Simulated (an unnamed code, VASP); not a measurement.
GdAgO2 in VASP and in the unnamed code

File INCAR:

```
SYSTEM = GdAgO2
PREC = Accurate
ENCUT = 520
EDIFF = 1E-6
ISMEAR = 0
SIGMA = 0.05
LREAL = .False.
LASPH = .True.
NELM = 150
ALGO = Normal
ISIF = 2
LWAVE = .False.
LCHARG = .False.
ISPIN = 2
MAGMOM = 0 7.51 -0.01 -0.01
LORBIT = 11
LMAXMIX = 6
LDAU = .True.
LDAUTYPE = 2
LDAUL = -1 3 -1
LDAUU = 0 3 0
LDAUJ = 0 0 0
LDAUPRINT = 1
GGA = PE
NBANDS = 32
```

KPOINTS

```
regular mesh
0
Gamma
  7 7 7
  0 0 0
```

Contents of POSCAR:

```
GdAgO2
1.0
    1.6984692100      0.9806116600      6.1660913600
   -1.6984692100      0.9806116600      6.1660913600
    0.0000000000     -1.9612233100      6.1660913600
Ag Gd O
1 1 2
Direct
    0.5000000000      0.5000000000      0.5000000000
    0.0000000000      0.0000000000      0.0000000000
    0.2667000000      0.2667000000      0.2667000000
    0.7333000000      0.7333000000      0.7333000000
```

Input for the unnamed code:

```yaml
crystal:
  lattice:
    - [1.69846921, 0.98061166, 6.16609136]
    - [-1.69846921, 0.98061166, 6.16609136]
    - [0.0, -1.96122331, 6.16609136]
  atoms:
    - { symbol: Ag, position: [0.5, 0.5, 0.5] }
    - { symbol: Gd, position: [0.0, 0.0, 0.0], spin: 7.0 }
    - { symbol: O, position: [0.2667, 0.2667, 0.2667] }
    - { symbol: O, position: [0.7333, 0.7333, 0.7333] }
basis:
  ecutwfc: 420
  ecutrho_ratio: 4
kpoints:
  mp_grid: { grid: [7, 7, 7] }
hamiltonian:
  xc: pbe
  hubbard:
    sites:
      - { site: 1, l: f, u_eff: 3.0, starting_ns: [{ spin: up, occupation_matrix: s1up }, { spin: down, occupation_matrix: s1down }] }
    occupation_matrices:
      s1up:
        matrix:
          - [0.97, 0.0, 0.0, 0.0, 0.0, 0.0, 0.0]
          - [0.0, 0.97, 0.0, 0.0, 0.0, 0.0, 0.0]
          - [0.0, 0.0, 0.97, 0.0, 0.0, 0.0, 0.0]
          - [0.0, 0.0, 0.0, 0.97, 0.0, 0.0, 0.0]
          - [0.0, 0.0, 0.0, 0.0, 0.97, 0.0, 0.0]
          - [0.0, 0.0, 0.0, 0.0, 0.0, 0.97, 0.0]
          - [0.0, 0.0, 0.0, 0.0, 0.0, 0.0, 0.97]
      s1down:
        matrix:
          - [0.02, 0.0, 0.0, 0.0, 0.0, 0.0, 0.0]
          - [0.0, 0.02, 0.0, 0.0, 0.0, 0.0, 0.0]
          - [0.0, 0.0, 0.02, 0.0, 0.0, 0.0, 0.0]
          - [0.0, 0.0, 0.0, 0.02, 0.0, 0.0, 0.0]
          - [0.0, 0.0, 0.0, 0.0, 0.02, 0.0, 0.0]
          - [0.0, 0.0, 0.0, 0.0, 0.0, 0.02, 0.0]
          - [0.0, 0.0, 0.0, 0.0, 0.0, 0.0, 0.02]
    ns_hold: { iters: 12 }
scf:
  occupations: { method: gaussian, width: 0.05 }
  lower_state_search: "off"
  max_iter: 150
output:
  forces: true
  stress: true
  eigenvalues: true
  populations: true
  hubbard: { sites: [{ site: 1, l: f }] }
magnetization:
  spin_polarized: true
```

Alike in both runs: task single point; functional PBE; k mesh 7 × 7 × 7; occupations gaussian, width 0.05 eV; collinear spin; Hubbard terms Gd f U = 3.0 eV.

```csv
,VASP,unnamed code
version,VASP 6.6.1,unnamed code
potentials or method,"VASP PAW PBE potentials, release 64 (Ag, Gd, O)","scalar-relativistic, plane waves, PAW"
plane-wave cutoff (eV),520,420
valence electrons in the cell,41,49
```

VASP gave:

```
gap on the k mesh at the Fermi level (eV)                     : 0.92
least direct gap on the mesh (eV)                             : 1.43
pressure (GPa)                                                : 1.8
traceless stress, the component that is largest in VASP (GPa) : -9.29
rms of the force components (eV/Å)                            : 0.082
net moment per atom (μB)                                      : 1.75
size of the moment on the site where the two differ most (μB) : 6.81
```

Q: Estimate the unnamed code's values.

A: gap on the k mesh at the Fermi level (eV): 0.91; least direct gap on the mesh (eV): 1.39; pressure (GPa): 1.8; traceless stress, the component that is largest in VASP (GPa): -9.19; rms of the force components (eV/Å): 0.091; net moment per atom (μB): 1.75; size of the moment on the site where the two differ most (μB): 6.83.

Site moments also hang on the region over which each program counts them. The programs project onto different local orbitals, so the same U acts differently, and such runs can settle in different states. Atom by atom the forces differ by 0.010 eV/Å (rms over components). VASP's potentials hold 41 valence electrons a cell and the unnamed code's 49, so a difference there can come from the potentials and not from the codes. The unnamed code's warnings: stability check not made.

Neither program's run includes spin-orbit coupling.

How long it took:

|  | VASP | unnamed code |
| --- | --- | --- |
| wall time | not given | 12 s |
| run on | 1 core | 4 threads |
| processor | virtual AMD Turin | Arm Neoverse N1 |
| launch command | `mpirun -np 1 vasp_std > vasp.out` | `dft run input.yaml --threads 4 --pin off --max-ram 6144MiB --backend cpu --events-out ev --progress --plain --runs-dir out` |

Each time is that of a single run on a host shared with other jobs, which can slow it. A time includes anything else that the run computed. The unnamed code was a development build.
